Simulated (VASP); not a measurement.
Crystal: Cr.

```
CELL_PARAMETERS angstrom
2.34843 0.00000 0.00000
0.00000 2.34843 0.00000
0.00000 0.00000 2.34843
ATOMIC_POSITIONS crystal
Cr 0.00000 0.00000 0.00000
```

| Quantity | Value |
| --- | --- |
| Program | VASP 6.6.1 |
| Task | relaxation of cell and atoms |
| Functional | BLYP |
| Potentials or basis | VASP PAW PBE potentials, release 64 (Cr_pv) |
| Cutoff | 600 eV |
| k mesh | 13 × 13 × 13 |
| Occupations | fermi-dirac, width 0.1 eV |
| Spin | no spin polarisation |

At the start: pressure 4.4 GPa; volume 12.95 Å³/atom.

Question: Where does the relaxation end?

Answer: Over 3 steps the energy falls by 4.2 meV/atom and the volume is 13.27 Å³/atom (+2.5 %); space group Pm-3m (No. 221, to 0.05 Å).

Step by step:
| step | energy change (eV) | largest force (eV/Å) | pressure (GPa) | volume (Å³) |
| --- | --- | --- | --- | --- |
| 1 | 0.0000 | 0.0000 | 4.36 | 12.95 |
| 2 | 0.0006 | 0.0000 | -4.39 | 13.62 |
| 3 | -0.0042 | 0.0000 | -0.07 | 13.27 |

Final structure:
```
CELL_PARAMETERS angstrom
2.36764 0.00000 0.00000
0.00000 2.36764 0.00000
0.00000 0.00000 2.36764
ATOMIC_POSITIONS crystal
Cr 0.00000 0.00000 0.00000
```

Caveat: the PAW data sets were made with another functional, which shifts forces and pressure a little; the run has no spin polarisation.

The BLYP cell relaxation behind this took 18 s of wall time on one MPI rank of Intel Xeon 6975P-C (Granite Rapids). Command: `mpirun -np 1 vasp_std > vasp.out`. The host was shared with other jobs.
